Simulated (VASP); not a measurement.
Set up this calculation in VASP 6.6.1, as the native input.

```
Task                   : single point
Functional             : PBE
Potentials or basis    : VASP PAW PBE potentials, release 64 (Bi_d)
Cutoff                 : 520 eV
k mesh                 : 11 × 11 × 11
Occupations            : fermi-dirac, width 0.05 eV
Spin                   : no spin polarisation
Dipole correction      : no
Further INCAR settings : ALGO = Normal; EDIFF = 1e-07; NBANDS = 22
```

The structure of Bi lies in POSCAR:

```
Bi
1.0
    1.4373927235     -0.8298790759      4.6368178552
    0.0000000000      1.6597581517      4.6368178552
   -1.4373927235     -0.8298790759      4.6368178552
Bi
2
Direct
    0.2500000041      0.2500000041      0.2500000041
   -0.2500000041     -0.2500000041     -0.2500000041
```

The input as run:

INCAR

```
SYSTEM = Bi
ALGO = Normal ; EDIFF = 1E-7
ENCUT = 520 ; GGA = PE
ISIF = 2 ; ISMEAR = -1
LASPH = .TRUE. ; LCHARG = .FALSE.
LREAL = .FALSE. ; LWAVE = .FALSE.
NBANDS = 22 ; NELM = 100
PREC = Accurate ; SIGMA = 0.05
```

KPOINTS

```
k-points
0
G
  11 11 11
  0 0 0
```

Potentials or basis: VASP PAW PBE potentials, release 64 (Bi_d).

Launch:

```sh
$ cat potpaw_PBE.64/Bi_d/POTCAR > POTCAR
$ mpirun -np 1 vasp_std > vasp.out
```

It gave:

```yaml
Pressure: 152.5 GPa
Band_gap_on_the_k_mesh: zero (bands 15 and 16 overlap by 11.74 eV)
```

Caveat: the cell stands under pressure; spin-orbit coupling is left out, which moves the levels of the heavy elements.

It took 5.7 min on 1 thread of AMD EPYC 7R13 (shared host), peak memory 0.28 GiB.
